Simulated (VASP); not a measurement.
# H (P6_3/mmc) in VASP: notebook

H is run at these levels: PBE; tasks: single point.

Program: VASP 6.6.1. These are calculated values, not measurements. Logs are shortened: lines on timing, memory, paths and dates and some standing lists are left out, and cuts for length are marked.

## 1. The cell of the first run

It takes space group P6_3/mmc (No. 194, hexagonal). The conventional cell has a = 5.566 Å, b = 5.566 Å, c = 4.495 Å, α = 90.00°, β = 90.00°, γ = 120.00°. H (site symmetry -6m2) has 8 H at 3.92 to 4.49 Å within 5.1 Å.

## 2. Single point, PBE, collinear spin

INCAR

```
PREC = Accurate ; ENCUT = 520
EDIFF = 1E-6 ; ISMEAR = 0
SIGMA = 0.05 ; LREAL = F
LASPH = T ; NELM = 150
ALGO = Normal ; ISIF = 2
LWAVE = F ; LCHARG = T
ISPIN = 2 ; MAGMOM = 1.05 1.05
LORBIT = 11 ; GGA = PE
LELF = T ; LVHAR = T
NBANDS = 12
```

KPOINTS

```
regular mesh
0
Gamma
  6 6 6
```

POSCAR

```
H
1.0
    5.5656000000      0.0000000000      0.0000000000
   -2.7828000000      4.8199509873      0.0000000000
    0.0000000000      0.0000000000      4.4946000000
H
2
Direct
    0.3333333333      0.6666666667      0.2500000000
    0.6666666667      0.3333333333      0.7500000000
```

Potentials or basis: VASP PAW PBE potentials, release 64 (H).

Started as:

```bash
$ cat potpaw_PBE.64/H/POTCAR > POTCAR
$ mpirun -np 1 vasp_std > vasp.out
```

OUTCAR:

```text
PREC = Accurate
   ENCUT = 520
   EDIFF = 1E-6
   ISMEAR = 0
   LREAL = F
   LASPH = T
   NELM = 150
   ISIF = 2
   ISPIN = 2
   LORBIT = 11
   GGA = PE

 ion  position               nearest neighbor table
   1  0.333  0.667  0.250-
   2  0.667  0.333  0.750-

  LATTYP: Found a hexagonal cell.
 ALAT       =     5.5656000000
 C/A-ratio  =     0.8075679172

  Lattice vectors:

 A1 = (   5.5656000000,   0.0000000000,   0.0000000000)
 A2 = (  -2.7828000000,   4.8199509873,   0.0000000000)
 A3 = (   0.0000000000,   0.0000000000,   4.4946000000)

Analysis of symmetry for initial positions (statically):
=====================================================================
 Subroutine PRICEL returns:
 Original cell was already a primitive cell.

 Routine SETGRP: Setting up the symmetry group for a
 hexagonal supercell.

 Subroutine GETGRP returns: Found 24 space group operations
 (whereof 12 operations were pure point group operations)
 out of a pool of 24 trial point group operations.

The static configuration has the point symmetry D_3d.
 The point group associated with its full space group is D_6h.

Analysis of symmetry for dynamics (positions and initial velocities):
=====================================================================
 Subroutine PRICEL returns:
 Original cell was already a primitive cell.

 Routine SETGRP: Setting up the symmetry group for a
 hexagonal supercell.

 Subroutine GETGRP returns: Found 24 space group operations
 (whereof 12 operations were pure point group operations)
 out of a pool of 24 trial point group operations.

The dynamic configuration has the point symmetry D_3d.
 The point group associated with its full space group is D_6h.

Analysis of structural, dynamic, and magnetic symmetry:
=====================================================================
 Subroutine PRICEL returns:
 Original cell was already a primitive cell.

 Routine SETGRP: Setting up the symmetry group for a
 hexagonal supercell.

 Subroutine GETGRP returns: Found 24 space group operations
 (whereof 12 operations were pure point group operations)
 out of a pool of 24 trial point group operations.

The overall configuration has the point symmetry D_3d.
 The point group associated with its full space group is D_6h.

 Subroutine INISYM returns: Found 24 space group operations
 (whereof 12 operations are pure point group operations),
 and found     1 'primitive' translations

----------------------------------------------------------------------------------------

                                     Primitive cell

  volume of cell :     120.5718

  direct lattice vectors                    reciprocal lattice vectors
     5.565600000  0.000000000  0.000000000     0.179675147  0.103735495  0.000000000
    -2.782800000  4.819950987  0.000000000     0.000000000  0.207470989  0.000000000
     0.000000000  0.000000000  4.494600000     0.000000000  0.000000000  0.222489209

  length of vectors
     5.565600000  5.565600000  4.494600000     0.207470989  0.207470989  0.222489209

  position of ions in fractional coordinates (direct lattice)
     0.333333333  0.666666667  0.250000000
     0.666666667  0.333333333  0.750000000

  ion indices of the primitive-cell ions
   primitive index   ion index
                 1           1
                 2           2

----------------------------------------------------------------------------------------

 KPOINTS: regular mesh

Automatic generation of k-mesh.
 Grid dimensions read from file:
 generate k-points for:    6    6    6

 Generating k-lattice:

  Cartesian coordinates                     Fractional coordinates (reciprocal lattice)
     0.029945858  0.017289249  0.000000000     0.166666667 -0.000000000  0.000000000
     0.000000000  0.034578498  0.000000000     0.000000000  0.166666667  0.000000000
     0.000000000  0.000000000  0.037081535     0.000000000  0.000000000  0.166666667

  Length of vectors
     0.034578498  0.034578498  0.037081535

  Shift w.r.t. Gamma in fractional coordinates (k-lattice)
     0.000000000  0.000000000  0.000000000

 Subroutine IBZKPT returns following result:
 ===========================================

 Found     28 irreducible k-points:

 Following reciprocal coordinates:
            Coordinates               Weight
  0.000000  0.000000  0.000000      1.000000
  0.166667  0.000000  0.000000      6.000000
  0.333333  0.000000  0.000000      6.000000
  0.500000  0.000000  0.000000      3.000000
  0.166667  0.166667  0.000000      6.000000
  0.333333  0.166667  0.000000     12.000000
[... 16 lines left out ...]
  0.166667  0.000000  0.500000      6.000000
  0.333333  0.000000  0.500000      6.000000
 [... further k-points ...]
   k-points           NKPTS =     28   k-points in BZ     NKDIM =     28   number of bands    NBANDS=     12
   number of dos      NEDOS =    301   number of ions     NIONS =      2
   total plane-waves  NPLWV =  63504
   dimension x,y,z NGX =    42 NGY =   42 NGZ =   36
   dimension x,y,z NGXF=    84 NGYF=   84 NGZF=   72
   ions per type =               2
   NGX,Y,Z   is equivalent  to a cutoff of  12.55, 12.55, 13.32 a.u.
   NGXF,Y,Z  is equivalent  to a cutoff of  25.09, 25.09, 26.63 a.u.
 SYSTEM =  unknown system
   PREC   = accura    normal or accurate (medium, high low for compatibility)
   ISTART =      0    job   : 0-new  1-cont  2-samecut
   ICHARG =      2    charge: 1-file 2-atom 10-const
   ISPIN  =      2    spin polarized calculation?
   LNONCOLLINEAR =      F non collinear calculations
   LSORBIT =      F    spin-orbit coupling
   LASPH  =      T    aspherical Exc in radial PAW
   ENCUT  =  520.0 eV  38.22 Ry    6.18 a.u.  10.35 10.35  8.36*2*pi/ulx,y,z
   NELM   =    150;   NELMIN=  2; NELMDL= -5     # of ELM steps
   EDIFF  = 0.1E-05   stopping-criterion for ELM
   LREAL  =      F    real-space projection
   EDIFFG = 0.1E-04   stopping-criterion for IOM
   NSW    =      0    number of steps for IOM
   IBRION =     -1    ionic relax: 0-MD 1-quasi-New 2-CG
   NFREE  =      0    steps in history (QN), initial steepest desc. (CG)
   ISIF   =      2    stress and relaxation
   ISYM   =      2    0-nonsym 1-usesym 2-fastsym
   POTIM  = 0.5000    time-step for ionic-motion
   TEBEG  =    0.0;   TEEND  =   0.0 temperature during run
   PSTRESS=    0.0 pullay stress
   NELECT =       2.0000    total number of electrons
   NUPDOWN=      -1.0000    fix difference up-down
   EMIN   =  10.00;   EMAX   =-10.00  energy-range for DOS
   EFERMI =   0.00;   METHOD = LEGACY
   ISMEAR =     0;   SIGMA  =   0.05  broadening in eV -4-tet -1-fermi 0-gaus
   EFERMI_NEDOS =   21; number of points for ismear=-14 and -15
   IALGO  =     38    algorithm
   IMIX   =      4    mixing-type and parameters
     AMIX     =   0.40;   BMIX     =  1.00
     AMIX_MAG =   1.60;   BMIX_MAG =  1.00
  volume/ion in A,a.u.               =      60.29       406.83
  Fermi-wavevector in a.u.,A,eV,Ry     =   0.417513  0.788984  2.371724  0.174317
  Thomas-Fermi vector in A             =   1.377808
   LORBIT       =     11    0 simple, 1 ext, 2 COOP (PROOUT), +10 PAW based schemes
   GGA     = PE    functional components
   LHFCALC =     F    Hartree Fock is set to
   AEXX    =    0.0000 exact exchange contribution
   IVDW    =     0    specifies the selected vdW correction
   LEPSILON=     F    determine dielectric tensor
   LRPA    =     F    only Hartree local field effects (RPA)
 spin polarized calculation
 Gauss-broadening in eV      SIGMA  =   0.05
  energy-cutoff  :      520.00
  volume of cell :      120.57
 maximum number of plane-waves:      3268
 NGX is ok and might be reduce to    42

 number of electron       2.0000001 magnetization       2.0000001

 Free energy of the ion-electron system (eV)
  ---------------------------------------------------
  ext. energy  EPLUGINS =         0.00000000
  ---------------------------------------------------
  free energy    TOTEN  =        -2.24051211 eV

  energy without entropy =       -2.24051211  energy(sigma->0) =       -2.24051211

 E-fermi :  -6.5644     XC(G=0):   0.2523

 val. band max:       -6.8210029238   @ k =   0.0000   0.0000   0.0000
 cond. band min:       0.0158455944   @ k =   0.3333   0.3333   0.0000
 fundamental gap:      6.8368485182
 Fermi energy:        -6.5643926321

 spin component 1

 k-point     1 :       0.0000    0.0000    0.0000
  band No.  band energies     occupation
      1      -7.6738      1.00000
      2      -6.8210      1.00000
      3       0.8275      0.00000
      4       2.9821      0.00000
      5       2.9821      0.00000
      6       3.9128      0.00000
      7       3.9128      0.00000
      8       3.9714      0.00000
      9       5.0729      0.00000
     10       6.3614      0.00000
     11       8.3081      0.00000
     12       9.9449      0.00000
[... 331 lines left out ...]
 k-point    24 :       0.3333    0.0000    0.5000
  band No.  band energies     occupation
      1      -7.1220      1.00000
      2      -7.1220      1.00000
      3       0.8665      0.00000
      4       0.8665      0.00000
      5       3.2720      0.00000
      6       3.2720      0.00000
      7       3.7748      0.00000
      8       3.7748      0.00000
      9       6.2890      0.00000
     10       6.2890      0.00000
     11       8.3939      0.00000
     12       8.3939      0.00000

 [... further k-points ...]

 spin component 2

 k-point     1 :       0.0000    0.0000    0.0000
  band No.  band energies     occupation
      1       2.4867      0.00000
      2       8.1149      0.00000
      3       8.1150      0.00000
      4       9.1818      0.00000
      5       9.3132      0.00000
      6       9.8694      0.00000
      7       9.8694      0.00000
      8       9.8767      0.00000
      9      12.2899      0.00000
     10      15.6787      0.00000
     11      15.6824      0.00000
     12      16.6750      0.00000
[... 331 lines left out ...]
 k-point    24 :       0.3333    0.0000    0.5000
  band No.  band energies     occupation
      1       4.8358      0.00000
      2       4.8358      0.00000
      3       7.4433      0.00000
      4       7.4433      0.00000
      5       9.2114      0.00000
      6       9.2114      0.00000
      7      10.8104      0.00000
      8      10.8104      0.00000
      9      13.9250      0.00000
     10      13.9250      0.00000
     11      14.2768      0.00000
     12      14.2768      0.00000

 [... further k-points ...]
[... 5 lines left out ...]
  --------------------------------------------------------------------------------------
  -------------------------------------------------------------------------------------
  Total       -0.0025369     -0.0025369      0.0023174      0.0000000     -0.0000000      0.0000000
  in kB       -0.0337110     -0.0337110      0.0307940      0.0000000     -0.0000000      0.0000000
  external PRESSURE =      -0.0122093 kB  Pullay stress =       0.0000000 kB

 VOLUME and BASIS-vectors are now :
 -----------------------------------------------------------------------------
  energy-cutoff  :      520.00
  volume of cell :      120.57
      direct lattice vectors                 reciprocal lattice vectors
     5.565600000  0.000000000  0.000000000     0.179675147  0.103735495  0.000000000
    -2.782800000  4.819950987  0.000000000     0.000000000  0.207470989  0.000000000
     0.000000000  0.000000000  4.494600000     0.000000000  0.000000000  0.222489209

 POSITION                                       TOTAL-FORCE (eV/Angst)
 -----------------------------------------------------------------------------------
     -0.00000      3.21330      1.12365         0.000000      0.000000      0.000000
      2.78280      1.60665      3.37095        -0.000000      0.000000      0.000000
 -----------------------------------------------------------------------------------
    total drift:                               -0.000000      0.000000     -0.000000

  FREE ENERGIE OF THE ION-ELECTRON SYSTEM (eV)
  ---------------------------------------------------
  free  energy   TOTEN  =        -2.2405121074 eV

  energy  without entropy=       -2.2405121074  energy(sigma->0) =       -2.24051211

 total charge

# of ion       s       p       d       tot
------------------------------------------
    1        0.380   0.000   0.000   0.380
    2        0.380   0.000   0.000   0.380
--------------------------------------------------
tot          0.760   0.000   0.000   0.760

 magnetization (x)

# of ion       s       p       d       tot
------------------------------------------
    1        0.380   0.000   0.000   0.380
    2        0.380   0.000   0.000   0.380
--------------------------------------------------
tot          0.760   0.000   0.000   0.760
```

Wall time 75 s (1 thread of AMD EPYC 9755, shared host); peak memory 0.25 GiB.

Results:

* Free energy: -2.2405 eV
* Pressure: 0.0 GPa
* Band gap on the k mesh: 6.84 eV (least direct gap 7.21 eV)
* Net moment: 2.00 μB per cell
* Site moments: H +0.38 μB
* Valence electrons inside the program's atomic spheres: H 0.38

Caveat: the nearest neighbours stand farther apart than a usual bond.

## 3. Single point, PBE, collinear spin

This run uses another cell than the first one, of 60.93 Å³/atom.

INCAR

```
PREC = Accurate
ENCUT = 520
EDIFF = 1E-6
ISMEAR = 0
SIGMA = 0.05
LREAL = F
LASPH = T
NELM = 150
ALGO = Normal
ISIF = 2
LWAVE = F
LCHARG = F
ISPIN = 2
MAGMOM = 1.05 1.05
LORBIT = 11
GGA = PE
NBANDS = 12
```

KPOINTS

```
Automatic mesh
0
Gamma
  6 6 6
```

POSCAR

```
H
1.0
    5.8315000000      0.0000000000      0.0000000000
   -2.9157500000      5.0502271422      0.0000000000
    0.0000000000      0.0000000000      4.1379000000
H
2
Direct
    0.3333333333      0.6666666667      0.2500000000
    0.6666666667      0.3333333333      0.7500000000
```

Potentials or basis: VASP PAW PBE potentials, release 64 (H).

Started as:

```bash
$ cat potpaw_PBE.64/H/POTCAR > POTCAR
$ mpirun -np 1 vasp_std > vasp.out
```

Wall time 91 s (1 thread of AMD EPYC 9755, shared host); peak memory 0.28 GiB.

Results (log left out):

| Property | Result |
| --- | --- |
| Free energy | -2.2403 eV |
| Pressure | 0.0 GPa |
| Band gap on the k mesh | 6.77 eV (least direct gap 7.16 eV) |
| Net moment | 2.00 μB per cell |
| Site moments | H +0.38 μB |
| Valence electrons inside the program's atomic spheres | H 0.38 |

Levels at points of the mesh, in eV from the valence-band top:
Spin up:
```csv
k point,band 1,band 2,band 3,band 4,band 5,band 6,band 7
"(0.00, 0.00, 0.00)",-0.80,0.00,7.64,9.41,9.41,10.32,10.32
"(0.50, 0.00, 0.00)",-0.53,-0.27,6.94,8.37,8.93,11.30,12.96
"(0.00, 0.00, 0.50)",-0.22,-0.22,7.98,7.98,11.31,11.31,11.31
"(0.50, 0.00, 0.50)",-0.19,-0.19,7.85,7.85,9.86,9.86,10.49
```
Spin down:
| k point | band 1 | band 2 | band 3 |
| --- | --- | --- | --- |
| (0.00, 0.00, 0.00) | 9.26 | 14.30 | 14.30 |
| (0.50, 0.00, 0.00) | 9.91 | 11.84 | 13.55 |
| (0.00, 0.00, 0.50) | 11.43 | 11.43 | 16.46 |
| (0.50, 0.00, 0.50) | 12.09 | 12.09 | 13.92 |

Caveat: the nearest neighbours stand farther apart than a usual bond.

(Part 1 of 4 ends here.)
